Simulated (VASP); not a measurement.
# Li7CaNb8O24 (a cell with a defect) in VASP: a series of runs

Runs on Li7CaNb8O24 (a cell with a defect). Level: PBE. Tasks: single point.

Program: VASP 6.6.1. These are calculated values, not measurements. Logs are shortened: lines on timing, memory, paths and dates and some standing lists are left out, and cuts for length are marked.

## Step 1: The cell of the first run

The cell holds a defect, 40 atoms: a = 5.550 Å, b = 11.101 Å, c = 11.101 Å, α = 55.75°, β = 55.75°, γ = 55.75°.

## Step 2: Single point, PBE, collinear spin

Contents of INCAR:

```
  ALGO = Normal
  EDIFF = 1E-7
  ENCUT = 520
  GGA = PE
  ISIF = 2
  ISMEAR = 0
  ISPIN = 2
  LASPH = T
  LCHARG = F
  LMAXMIX = 4
  LORBIT = 11
  LREAL = Auto
  LWAVE = F
  MAGMOM = 0 0 0 0 0 0 0 0.12 0.1 0.13 0.14 0.12 0.13 0.16 0.16 -0.01 0 0 0 -0.01 0 -0.01 0 0 0 -0.01 0 -0.01 0 0 0.01 -0.01 0 -0.01 -0.01 0.01 0 -0.01 0 0
  NBANDS = 170
  NELECT = 280.0
  NELM = 150
  NUPDOWN = 2.0
  PREC = Accurate
  SIGMA = 0.01
```

Contents of KPOINTS:

```
Automatic mesh
0
Gamma
  1 1 1
  0.25 0.25 0.25
```

Contents of POSCAR:

```
Li7CaNb8O24
1.0
    2.5949501352      1.4981951591      4.6722232478
   -5.1899002704      2.9963903182      9.3444464955
    0.0000000000     -5.9927806363      9.3444464955
Li Nb O Ca
7 8 24 1
Direct
    0.7167837703      0.3640944072      0.3642580605
    0.2155813317      0.1146625438      0.1102754583
    0.7404256596      0.3639837135      0.8526889003
    0.2277195599      0.1150118484      0.6044125297
    0.7114570229      0.8607404425      0.3683577795
    0.2145879473      0.6112240429      0.1155699163
    0.7219549660      0.8526451568      0.8620027387
    1.0275924103      0.5030650029      0.4961705620
    0.5067348786      0.2508641291      0.2528856211
    0.9965483776      0.4974189325      1.0140213932
    0.5181170293      0.2421451312      0.7607316207
    0.9885924329      1.0144248679      0.5000423695
    0.5073903707      0.7639696892      0.2431924028
    1.0059578972      1.0037356652      1.0031297352
    0.4819734881      0.7539642958      0.7598010413
    0.2853324188      0.3195643125      0.4403121932
    0.6267376812      0.4451445472      0.1405227396
    0.8918942271      0.1435392699      0.3121921743
    0.3886789143      0.0705251003      0.3913890735
    0.7692183504      0.1945985574      0.0686341965
    0.1346625994      0.3855253774      0.1964291488
    0.2621660180      0.3211522718      0.9415282685
    0.6849439002      0.4237428945      0.6429405480
    0.9026125884      0.1345186267      0.8163769906
    0.3988238385      0.0615659794      0.8893806565
    0.7711596732      0.1923421758      0.5696851389
    0.1640192988      0.3899177715      0.6892010734
    0.2809056612      0.8379427239      0.4252319540
    0.6365107683      0.9479474499      0.1307313378
    0.8873909038      0.6391388191      0.3217707734
    0.3947334379      0.5731041613      0.3904082507
    0.7745466400      0.6911364560      0.0714715616
    0.1355710032      0.8867563269      0.1934286750
    0.2519463689      0.8213401796      0.9436302732
    0.6466197180      0.9390628885      0.6315174919
    0.8458744867      0.6425940317      0.8370558741
    0.3785820165      0.5665364212      0.8834000970
    0.7644317695      0.6869900058      0.5760268001
    0.1319050973      0.8823114272      0.6909360005
    0.2411753734      0.6170635456      0.6201513378
```

Potentials or basis: VASP PAW PBE potentials, release 64 (Li_sv, Nb_sv, O, Ca_sv).

On the command line:

```sh
$ cat potpaw_PBE.64/Li_sv/POTCAR potpaw_PBE.64/Nb_sv/POTCAR potpaw_PBE.64/O/POTCAR potpaw_PBE.64/Ca_sv/POTCAR > POTCAR
$ mpirun -np 1 vasp_std > vasp.out
```

OUTCAR:

```text
EDIFF = 1E-7
   ENCUT = 520
   GGA = PE
   ISIF = 2
   ISMEAR = 0
   ISPIN = 2
   LASPH = T
   LORBIT = 11
   LREAL = Auto
   NELECT = 280.0
   NELM = 150
   NUPDOWN = 2.0
   PREC = Accurate

 ion  position               nearest neighbor table
   1  0.717  0.364  0.364-  26 2.04  21 2.04  31 2.04
   2  0.216  0.115  0.110-  18 2.00  22 2.03  29 2.05
   3  0.740  0.364  0.853-  37 2.05  27 2.07  20 2.08  23 2.19
   4  0.228  0.115  0.604-  16 2.02  24 2.05  35 2.08  19 2.25
   5  0.711  0.861  0.368-  19 2.04  38 2.06  33 2.09  28 2.23
   6  0.215  0.611  0.116-  17 2.02  30 2.03  34 2.05
   7  0.722  0.853  0.862-  39 2.04  25 2.05  32 2.05  36 2.17
   8  0.028  0.503  0.496-  30 1.93  16 1.93  23 1.96  31 2.05  38 2.08  27 2.11
   9  0.507  0.251  0.253-  19 1.92  20 1.94  21 1.95  18 2.06  16 2.07  17 2.07
  10  0.997  0.497  0.014-  17 1.92  22 1.96  36 1.98  21 2.02  32 2.06  37 2.07
  11  0.518  0.242  0.761-  25 1.92  27 1.96  26 1.97  24 2.04  22 2.05  23 2.10
  12  0.989  0.014  0.500-  18 1.93  35 1.93  28 1.97  26 1.99  39 2.09  19 2.11
  13  0.507  0.764  0.243-  32 1.92  33 1.92  31 2.00  29 2.00  28 2.05  30 2.13
  14  0.006  0.004  0.003-  24 1.94  29 1.94  34 1.94  33 2.06  20 2.07  25 2.08
  15  0.482  0.754  0.760-  39 1.93  37 1.95  38 1.99  34 2.02  36 2.07  35 2.11
  16  0.285  0.320  0.440-   8 1.93   4 2.02   9 2.07
  17  0.627  0.445  0.141-  10 1.92   6 2.02   9 2.07
[... 9 lines left out ...]
  27  0.164  0.390  0.689-  11 1.96   3 2.07   8 2.11  40 2.41
  28  0.281  0.838  0.425-  12 1.97  13 2.05  40 2.20   5 2.23
  29  0.637  0.948  0.131-  14 1.94  13 2.00   2 2.05
  30  0.887  0.639  0.322-   8 1.93   6 2.03  13 2.13
  31  0.395  0.573  0.390-  13 2.00   1 2.04   8 2.05  40 2.44
  32  0.775  0.691  0.071-  13 1.92   7 2.05  10 2.06
  33  0.136  0.887  0.193-  13 1.92  14 2.06   5 2.09
  34  0.252  0.821  0.944-  14 1.94  15 2.02   6 2.05
  35  0.647  0.939  0.632-  12 1.93   4 2.08  15 2.11
  36  0.846  0.643  0.837-  10 1.98  15 2.07   7 2.17  40 2.19
  37  0.379  0.567  0.883-  15 1.95   3 2.05  10 2.07
  38  0.764  0.687  0.576-  15 1.99   5 2.06   8 2.08  40 2.56
  39  0.132  0.882  0.691-  15 1.93   7 2.04  12 2.09
  40  0.241  0.617  0.620-  36 2.19  28 2.20  23 2.21  27 2.41  31 2.44  38 2.56

  LATTYP: Found a base centered monoclinic cell.
 ALAT       =    15.1977748150
 B/A-ratio  =     0.6829815988
 C/A-ratio  =     0.3652177897
 COS(beta)  =    -0.0918250334

  Lattice vectors:

 A1 = (   7.7848504056,  -1.4981951591,  -4.6722232477)
 A2 = (   2.5949501352,   7.4909757954,  -4.6722232477)
 A3 = (   2.5949501352,   1.4981951591,   4.6722232478)

Analysis of symmetry for initial positions (statically):
[... 233 lines left out ...]
  ---------------------------------------------------
  ext. energy  EPLUGINS =         0.00000000
  ---------------------------------------------------
  free energy    TOTEN  =      -313.66554523 eV

  energy without entropy =     -313.66554523  energy(sigma->0) =     -313.66554523

 E-fermi :   3.8037     XC(G=0): -10.8420

 val. band max:        6.8965703981   @ k =   0.2500   0.2500   0.2500
 cond. band min:       7.0916933040   @ k =   0.2500   0.2500   0.2500
 fundamental gap:      0.1951229059
 Fermi energy:         6.9902863841

 spin component 1

 k-point     1 :       0.2500    0.2500    0.2500
  band No.  band energies     occupation
      1     -50.5082      1.00000
      2     -50.4787      1.00000
      3     -50.4631      1.00000
      4     -50.4598      1.00000
      5     -50.4358      1.00000
      6     -50.4209      1.00000
[... 144 lines left out ...]
    151       8.0097      0.00000
    152       8.0582      0.00000
 Fermi energy:         3.8036846826

 spin component 2

 k-point     1 :       0.2500    0.2500    0.2500
  band No.  band energies     occupation
      1     -50.3845      1.00000
      2     -50.3261      1.00000
      3     -50.3098      1.00000
      4     -50.3061      1.00000
      5     -50.2964      1.00000
      6     -50.2467      1.00000
[... 144 lines left out ...]
    151       8.2224      0.00000
    152       8.2511      0.00000
 [bands above 152 left out]

------------------------ aborting loop because EDIFF is reached ----------------------------------------

  FORCE on cell =-STRESS in cart. coord.  units (eV):
  Direction    XX          YY          ZZ          XY          YZ          ZX
  --------------------------------------------------------------------------------------
  -------------------------------------------------------------------------------------
  Total       20.9641731     21.4653084     13.1537398     -0.3346998     -0.7997016     -0.8717394
  in kB       77.0470625     78.8888238     48.3423318     -1.2300814     -2.9390455     -3.2037974
  external PRESSURE =      68.0927394 kB  Pullay stress =       0.0000000 kB

 VOLUME and BASIS-vectors are now :
 -----------------------------------------------------------------------------
  energy-cutoff  :      520.00
  volume of cell :      435.95
      direct lattice vectors                 reciprocal lattice vectors
     2.594950135  1.498195159  4.672223248     0.192681930  0.111244964  0.071343623
    -5.189900270  2.996390318  9.344446495    -0.096340965  0.055622482  0.035671811
     0.000000000 -5.992780636  9.344446495    -0.000000000 -0.111244964  0.035671811

 POSITION                                       TOTAL-FORCE (eV/Angst)
 -----------------------------------------------------------------------------------
     -0.02960     -0.01807     10.15502        -0.002273      0.001134     -0.014190
     -0.03566      0.00570      3.10917         0.001505      0.000470      0.001572
      0.03233     -2.91004     14.82857        -0.002470      0.000059     -0.006696
     -0.00598     -2.93632      7.78658         0.004861     -0.004027      0.008413
     -2.62096      1.43753     14.80933        -0.000212      0.002203     -0.009871
     -2.61535      1.46038      7.79409         0.004503      0.003648     -0.004648
[... 32 lines left out ...]
     -4.23682     -1.29926     15.31742         0.011227      0.015992     -0.007644
     -2.57666     -1.50614     12.68791        -0.013084      0.001946      0.006858
 -----------------------------------------------------------------------------------
    total drift:                                0.006459     -0.009475     -0.006331

  FREE ENERGIE OF THE ION-ELECTRON SYSTEM (eV)
  ---------------------------------------------------
  free  energy   TOTEN  =      -313.6655452335 eV

  energy  without entropy=     -313.6655452335  energy(sigma->0) =     -313.66554523

 total charge

# of ion       s       p       d       tot
------------------------------------------
    1        2.015   0.049   0.000   2.064
    2        2.016   0.050   0.000   2.066
    3        2.013   0.046   0.000   2.059
    4        2.014   0.047   0.000   2.061
    5        2.013   0.046   0.000   2.059
    6        2.015   0.048   0.000   2.063
[... 32 lines left out ...]
   39        1.568   3.504   0.000   5.072
   40        2.040   5.889   0.350   8.280
--------------------------------------------------
tot         71.411 139.549  17.133 228.092

 magnetization (x)

# of ion       s       p       d       tot
------------------------------------------
    1       -0.000   0.000   0.000   0.000
    2       -0.000   0.000   0.000   0.000
    3       -0.000   0.000   0.000   0.000
    4       -0.000   0.000   0.000   0.000
    5       -0.000   0.000   0.000   0.000
    6       -0.000   0.000   0.000   0.000
[... 32 lines left out ...]
   39       -0.000  -0.003   0.000  -0.003
   40       -0.000   0.000   0.003   0.003
--------------------------------------------------
tot          0.008  -0.076   1.686   1.617
```

OSZICAR:

```text
N       E                     dE             d eps       ncg     rms          rms(c)
DAV:   1     0.347093196581E+04    0.34709E+04   -0.14880E+05   680   0.174E+03
DAV:   2     0.385965267516E+02   -0.34323E+04   -0.32856E+04   800   0.634E+02
[... 12 lines left out ...]
DAV:  15    -0.313665543986E+03   -0.34741E-04   -0.73066E-05  1008   0.322E-02    0.216E-02
DAV:  16    -0.313665544310E+03   -0.32373E-06   -0.14767E-05   888   0.129E-02    0.107E-02
DAV:  17    -0.313665545002E+03   -0.69218E-06   -0.55388E-06  1008   0.805E-03    0.590E-03
DAV:  18    -0.313665544988E+03    0.13948E-07   -0.10883E-06   744   0.338E-03    0.249E-03
DAV:  19    -0.313665545160E+03   -0.17236E-06   -0.17386E-07   456   0.210E-03    0.138E-03
DAV:  20    -0.313665545233E+03   -0.73022E-07   -0.12964E-07   400   0.146E-03
   1 F= -.31366555E+03 E0= -.31366555E+03  d E =-.203083E-40  mag=     2.0000
```

It took 10 min on 1 thread of Intel Xeon Platinum 8488C (Sapphire Rapids), shared host; peak memory 0.9 GiB.

Results:

```
Free energy                                           : -313.6655 eV
Largest force                                         : 0.065 eV/Å
Net moment                                            : 2.00 μB per cell
Site moments                                          : Li +0.00; Nb +0.19, +0.17, +0.21, +0.23, +0.20, +0.26, +0.25 (each value once); O -0.01, +0.00, -0.00, -0.02 (each value once); Ca +0.00 μB
Valence electrons inside the program's atomic spheres : Li 2.06, 2.07 (each value once); Nb 10.44, 10.43, 10.45 (each value once); O 5.08, 5.07, 5.10, 5.06 (each value once); Ca 8.28
```

Forces in eV/Å, atoms in the order of the input:
```
Li  -0.002  0.001 -0.014
Li   0.002  0.000  0.002
Li  -0.002  0.000 -0.007
Li   0.005 -0.004  0.008
Li   0.000  0.002 -0.010
Li   0.005  0.004 -0.005
Li   0.000  0.000 -0.006
Nb  -0.004 -0.005 -0.002
Nb   0.013  0.002  0.021
Nb  -0.013 -0.015  0.012
Nb   0.007  0.005  0.004
Nb   0.015 -0.016  0.016
Nb  -0.001 -0.006  0.006
Nb   0.003  0.008  0.010
Nb   0.002 -0.008  0.016
O   -0.009  0.007 -0.009
O    0.016  0.014  0.002
O   -0.024 -0.011 -0.015
O   -0.015  0.010  0.002
O    0.003 -0.016 -0.002
O    0.002  0.024 -0.006
O   -0.007  0.010 -0.003
O    0.062  0.007  0.016
O   -0.010 -0.014 -0.010
O   -0.022  0.007 -0.003
O    0.006 -0.019  0.006
O    0.031 -0.010 -0.007
O   -0.030  0.054  0.002
O    0.019 -0.005 -0.001
O    0.006 -0.021  0.005
O   -0.011  0.017 -0.007
O    0.008 -0.015 -0.003
O    0.002  0.023 -0.008
O   -0.009  0.022 -0.008
O    0.014  0.001 -0.004
O   -0.032 -0.055  0.001
O   -0.021  0.001 -0.003
O   -0.005 -0.017  0.004
O    0.011  0.016 -0.008
Ca  -0.013  0.002  0.007
```

Caveat: the k points lie up to 1.14 Å⁻¹ apart, too coarse for converged energies, forces and pressures; the cell carries a net charge on a neutralising background, which shifts energy and pressure; the cell is charged against a uniform background, so pressure and absolute levels hang on convention; the cutoff is under 1.25 times the usual one of these potentials, so pressure, stress and relaxed cells hold a basis-set (Pulay) error; the moment is held away from its start; the total moment is fixed, so each spin has its own Fermi level and the state may be an excited one.

## Step 3: Single point, PBE, collinear spin

Contents of INCAR:

```
SYSTEM = Li7CaNb8O24
ALGO = Normal
EDIFF = 1E-6
ENCUT = 520
GGA = PE
ISIF = 2
ISMEAR = 0
ISPIN = 2
LASPH = .TRUE.
LCHARG = .TRUE.
LELF = .TRUE.
LMAXMIX = 4
LORBIT = 11
LREAL = Auto
LVHAR = .TRUE.
LWAVE = .FALSE.
MAGMOM = 0 0 0 0 0 0 0 0.12 0.1 0.13 0.14 0.12 0.13 0.16 0.16 -0.01 0 0 0 -0.01 0 -0.01 0 0 0 -0.01 0 -0.01 0 0 0.01 -0.01 0 -0.01 -0.01 0.01 0 -0.01 0 0
NBANDS = 170
NELECT = 280.0
NELM = 150
NUPDOWN = 2.0
PREC = Accurate
SIGMA = 0.01
```

KPOINTS is that of step 2.

POSCAR, as its differences from that of step 2:

```diff
@@ -2,5 +2,5 @@
 1.0
-    2.5949501352      1.4981951591      4.6722232478
-   -5.1899002704      2.9963903182      9.3444464955
-    0.0000000000     -5.9927806363      9.3444464955
+    2.5949501400      1.4981951600      4.6722232500
+   -5.1899002700      2.9963903200      9.3444465000
+    0.0000000000     -5.9927806400      9.3444465000
 Li Nb O Ca
```

Potentials or basis: VASP PAW PBE potentials, release 64 (Li_sv, Nb_sv, O, Ca_sv).

On the command line:

```sh
$ cat potpaw_PBE.64/Li_sv/POTCAR potpaw_PBE.64/Nb_sv/POTCAR potpaw_PBE.64/O/POTCAR potpaw_PBE.64/Ca_sv/POTCAR > POTCAR
$ mpirun -np 1 vasp_std > vasp.out
```

Wall time 5.9 min (1 thread of Intel Xeon 6975P-C (Granite Rapids), shared host); peak memory 0.91 GiB.

The run converged. Its results:

| Property | Result |
| --- | --- |
| Free energy | -313.6655 eV |
| Largest force | 0.065 eV/Å |
| Net moment | 2.00 μB per cell |
| Site moments | Li +0.00; Nb +0.19, +0.17, +0.21, +0.23, +0.20, +0.26, +0.25 (each value once); O -0.01, +0.00, -0.00, -0.02 (each value once); Ca +0.00 μB |
| Valence electrons inside the program's atomic spheres | Li 2.06, 2.07 (each value once); Nb 10.44, 10.43, 10.45 (each value once); O 5.08, 5.07, 5.10, 5.09, 5.06 (each value once); Ca 8.28 |

Forces on the atoms (eV/Å):
```
Li  -0.002  0.001 -0.014
Li   0.002  0.000  0.002
Li  -0.002  0.000 -0.007
Li   0.005 -0.004  0.008
Li   0.000  0.002 -0.010
Li   0.005  0.004 -0.005
Li   0.000  0.000 -0.006
Nb  -0.004 -0.005 -0.002
Nb   0.013  0.002  0.021
Nb  -0.013 -0.015  0.012
Nb   0.007  0.005  0.004
Nb   0.015 -0.016  0.016
Nb  -0.001 -0.006  0.006
Nb   0.003  0.008  0.010
Nb   0.002 -0.008  0.017
O   -0.009  0.007 -0.009
O    0.016  0.014  0.002
O   -0.024 -0.011 -0.015
O   -0.015  0.010  0.002
O    0.003 -0.016 -0.002
O    0.001  0.024 -0.006
O   -0.008  0.010 -0.003
O    0.062  0.007  0.017
O   -0.010 -0.014 -0.010
O   -0.022  0.006 -0.004
O    0.006 -0.019  0.006
O    0.031 -0.010 -0.007
O   -0.030  0.055  0.002
O    0.018 -0.006 -0.002
O    0.006 -0.021  0.005
O   -0.011  0.017 -0.007
O    0.008 -0.015 -0.003
O    0.002  0.022 -0.008
O   -0.008  0.022 -0.008
O    0.014  0.000 -0.004
O   -0.032 -0.055  0.001
O   -0.021  0.001 -0.003
O   -0.005 -0.017  0.005
O    0.011  0.016 -0.008
Ca  -0.013  0.002  0.007
```

Caveat: the k points lie up to 1.14 Å⁻¹ apart, too coarse for converged energies, forces and pressures; the cell carries a net charge on a neutralising background, which shifts energy and pressure; the cell is charged against a uniform background, so pressure and absolute levels hang on convention; the cutoff is under 1.25 times the usual one of these potentials, so pressure, stress and relaxed cells hold a basis-set (Pulay) error; the moment is held away from its start; the total moment is fixed, so each spin has its own Fermi level and the state may be an excited one.
